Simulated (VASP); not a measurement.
Set up this calculation in VASP 6.6.1, as the native input.

| Property | Result |
| --- | --- |
| Task | single point |
| Functional | PBE |
| Dispersion | D3(BJ) |
| Potentials or basis | VASP PAW PBE potentials, release 64 (B, As) |
| Cutoff | 420 eV |
| k mesh | 9 × 9 × 1 |
| Occupations | gaussian, width 0.05 eV |
| Spin | no spin polarisation |
| Dipole correction | yes |
| Further INCAR settings | ALGO = Normal; EDIFF = 1e-06; NBANDS = 16; NELMDL = -8 |

The structure of BAs lies in POSCAR:

```
BAs
1.0
    3.3752581598      0.0000000000      0.0000000000
   -1.6876290799      2.9230593107      0.0000000000
    0.0000000000      0.0000000000     17.5000000000
B As
2 2
Direct
    0.3333333333      0.6666666667      0.2571428571
    1.0000000000      0.0000000000      0.4428571429
    0.6666666667      0.3333333333      0.2571428571
    1.3333333333     -0.3333333333      0.4428571429
```

The input as run:

INCAR

```
SYSTEM = BAs
PREC = Accurate
ENCUT = 420
EDIFF = 1E-6
ISMEAR = 0
SIGMA = 0.05
LREAL = .False.
LASPH = .True.
NELM = 120
ALGO = Normal
ISIF = 2
LWAVE = .False.
LCHARG = .True.
LDIPOL = .True.
IDIPOL = 3
DIPOL = 0.5 0.5 0.350
GGA = PE
IVDW = 12
LELF = .True.
LVHAR = .True.
LVACPOTAV = .True.
NBANDS = 16
GGA_COMPAT = .False.
NELMDL = -8
```

KPOINTS

```
regular mesh
0
Gamma
  9 9 1
  0 0 0
```

Potentials or basis: VASP PAW PBE potentials, release 64 (B, As).

The run is started by

```bash
$ cat potpaw_PBE.64/B/POTCAR potpaw_PBE.64/As/POTCAR > POTCAR
$ mpirun -np 1 vasp_std > vasp.out
```

It gave:

| Item | Value |
| --- | --- |
| Largest force | 0.304 eV/Å |
| Band gap on the k mesh | 0.59 eV, direct |
| Dispersion energy per atom | -0.202 eV |

It took 86 s on 1 thread of Intel Xeon 8259CL, with other jobs on the host, peak memory 0.25 GiB.
